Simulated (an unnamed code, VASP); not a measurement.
**One calculation of NiH2Cl, two programs**

INCAR

```
SYSTEM = NiH2Cl
PREC = Accurate
ENCUT = 520
EDIFF = 1E-6
ISMEAR = 0
SIGMA = 0.2
LREAL = .False.
LASPH = .True.
NELM = 100
ALGO = Normal
ISIF = 2
LWAVE = .False.
LCHARG = .False.
GGA = PE
NBANDS = 29
```

The input KPOINTS:

```
Automatic mesh
0
Gamma
  8 6 4
  0 0 0
```

The input POSCAR:

```
NiH2Cl
1.0
   -1.5446535359      2.6754184043      0.0000000000
    0.0000000000      0.0000000000      4.5312963659
    4.6339606077      2.6754184043      0.0000000000
Ni H Cl
2 4 2
Direct
    0.5000000000      1.0000000000      0.5000000000
    0.0000000000      0.0000000000      0.0000000000
    0.5000000000      1.0000000000      0.1666666667
    0.0000000000      1.0000000000      0.6666666667
    0.0000000000      1.0000000000      0.3333333333
    0.5000000000      1.0000000000      0.8333333333
    0.5000000000      0.5000000000      0.5000000000
    1.0000000000      0.5000000000      0.0000000000
```

Input for the unnamed code:

```yaml
crystal:
  lattice:
    - [-1.5446535359, 2.6754184043, 0.0]
    - [0.0, 0.0, 4.5312963659]
    - [4.6339606077, 2.6754184043, 0.0]
  atoms:
    - { symbol: Ni, position: [0.5, 1.0, 0.5] }
    - { symbol: Ni, position: [0.0, 0.0, 0.0] }
    - { symbol: H, position: [0.5, 1.0, 0.1666666667] }
    - { symbol: H, position: [0.0, 1.0, 0.6666666667] }
    - { symbol: H, position: [0.0, 1.0, 0.3333333333] }
    - { symbol: H, position: [0.5, 1.0, 0.8333333333] }
    - { symbol: Cl, position: [0.5, 0.5, 0.5] }
    - { symbol: Cl, position: [1.0, 0.5, 0.0] }
basis:
  ecutwfc: 420
kpoints:
  mp_grid: { grid: [8, 6, 4] }
hamiltonian:
  xc: pbe
scf:
  occupations: { method: gaussian, width: 0.2 }
  lower_state_search: "off"
output:
  forces: true
  stress: true
  eigenvalues: true
```

Alike in both runs: task single point; functional PBE; k mesh 8 × 6 × 4; occupations gaussian, width 0.2 eV; no spin polarisation.

```csv
,VASP,unnamed code
version,VASP 6.6.1,unnamed code
potentials or method,"VASP PAW PBE potentials, release 64 (Ni, H, Cl)","scalar-relativistic, plane waves, PAW"
plane-wave cutoff (eV),520,420
valence electrons in the cell,38,54
```

The unnamed code gave:

| Property | Result |
| --- | --- |
| gap on the k mesh at the Fermi level (eV) | none |
| pressure (GPa) | 0.1 |
| traceless stress, the component that is largest in VASP (GPa) | 1.57 |
| rms of the force components (eV/Å) | 0.005 |

Question: Estimate VASP's values.

Answer: gap on the k mesh at the Fermi level (eV): none; pressure (GPa): -0.2; traceless stress, the component that is largest in VASP (GPa): 1.63; rms of the force components (eV/Å): 0.005.

Atom by atom the forces differ by 0.000 eV/Å (rms over components). A gap of «none» marks a metal or a gap that the smearing closes. VASP's potentials hold 38 valence electrons a cell and the unnamed code's 54, so a difference there can come from the potentials and not from the codes.

Cost of the runs:

|  | unnamed code | VASP |
| --- | --- | --- |
| wall time | 8.8 s | not given |
| run on | 1 thread | 1 core |
| processor | Intel Xeon at 2.3 GHz | Intel Xeon 8259CL |
| launch command | `dft run input.yaml --threads 1 --pin off --max-ram 2560MiB --backend cpu --events-out ev --progress --plain --runs-dir out` | `mpirun -np 1 vasp_std > vasp.out` |

Each time is that of a single run on a shared host, so it is rough. A run may also have computed things that aren't shown. The unnamed code was a development build. These times show the scale of the cost.
